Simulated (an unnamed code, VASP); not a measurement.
**YTl in VASP and in the unnamed code**

```xyz
2
Lattice="3.7510 0.0000 0.0000 0.0000 3.7510 0.0000 0.0000 0.0000 3.8260" Properties=species:S:1:pos:R:3 pbc="T T T"
Y     1.8755    1.8755    1.9130
Tl    0.0000    0.0000    0.0000
```

Change from the starting cell: zz strain of +2 %, PAW files.

Alike in both runs: task electric field gradients; functional LDA; k mesh 11 × 11 × 11; occupations fermi-dirac, width 0.08 eV; no spin polarisation.

```csv
,VASP,unnamed code
version,VASP 6.6.1,unnamed code
potentials or method,"VASP PAW LDA potentials, release 64 (Y_sv, Tl_d)","PAW with the unnamed code's default frozen-core files, scalar-relativistic"
plane-wave cutoff (eV),520,420
valence electrons in the cell,24,24
```

|  | VASP | unnamed code | unnamed code less VASP |
| --- | --- | --- | --- |
| pressure (GPa) | -4.0 | -4.0 | -0.06 |
| traceless stress, the component that is largest in VASP (GPa) | -0.14 | -0.14 | +0.002 |
| size of Vzz on the site where it differs most (V/Å²) | 1.6 | 1.9 | +0.37 |

LDA's correlation is that of Perdew and Zunger in VASP and of Perdew and Wang (1992) in the unnamed code.

Neither program's run includes spin-orbit coupling.

Run times:

|  | VASP | unnamed code |
| --- | --- | --- |
| wall time | not given | 6.2 s |
| run on | 1 core | 1 thread |
| processor | Intel Xeon Platinum 8259CL (Skylake/Cascade Lake) | Arm Neoverse V2 |
| launch command | `mpirun -np 1 vasp_std > vasp.out` | `dft run input.yaml --threads 1 --pin off --max-ram 3072MiB --backend cpu --events-out ev --progress --plain --runs-dir out` |

Each run was timed once on a host shared with other jobs, which can slow it. A run may also have computed things that aren't shown. The unnamed code was a development build. These times show the scale of the cost.
